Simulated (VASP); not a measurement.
# WS2: single point with PBEsol

WS2, a slab with vacuum:

```
W S
1.0
     3.24032    0.00000    0.00000
    -1.62016    2.80620    0.00000
     0.00000    0.00000   27.84049
W S
3 6
Direct
  0.66667 0.33333 0.65973
  0.33333 0.66667 0.88404
  0.33333 0.66667 0.43541
  0.66667 0.33333 0.93915
  0.66667 0.33333 0.49055
  0.33333 0.66667 0.71486
  0.66667 0.33333 0.82890
  0.66667 0.33333 0.38031
  0.33333 0.66667 0.60459
```

This cell differs from its parent crystal: biaxial strain in the a-b plane: +3.0 %.

```yaml
Program: VASP 6.6.1
Task: single point
Functional: PBEsol
Potentials_or_basis: VASP PAW PBE potentials, release 64 (W_sv, S)
Cutoff: 520 eV
k_mesh: 12 × 12 × 1
Occupations: gaussian, width 0.02 eV
Spin: no spin polarisation
Dipole_correction: no
Further_INCAR_settings: ALGO = Normal; EDIFF = 1e-07; NBANDS = 49
```

```yaml
Largest_force: 0.008 eV/Å
Band_gap_on_the_k_mesh: 0.82 eV (least direct gap 1.51 eV)
```

Forces on the atoms (eV/Å):
```
W    0.000  0.000  0.000
W    0.000  0.000  0.003
W    0.000  0.000 -0.003
S    0.000  0.000  0.008
S    0.000  0.000  0.003
S    0.000  0.000  0.003
S    0.000  0.000 -0.003
S    0.000  0.000 -0.008
S    0.000  0.000 -0.003
```

Levels at points of the mesh, in eV from the valence-band top:
```
           k point  band 36  band 37  band 38  band 39  band 40  band 41  band 42  band 43
(0.00, 0.00, 0.00)    -1.83    -0.70    -0.29     0.00     2.07     2.07     2.08     2.08
(0.50, 0.00, 0.00)    -2.08    -1.63    -1.56    -1.51     1.89     1.90     1.92     2.34
```

It took 7.2 min on 1 thread of Intel(R) Xeon(R) Platinum 8488C (Sapphire Rapids), with other jobs on the host, peak memory 0.43 GiB.

Caveat: the cell differs from its parent crystal (biaxial strain in the a-b plane: +3.0 %); there is no dipole correction, which matters where the two faces differ; the PAW data sets were made with another functional, which shifts forces and pressure a little; spin-orbit coupling is left out, which moves the levels of the heavy elements.
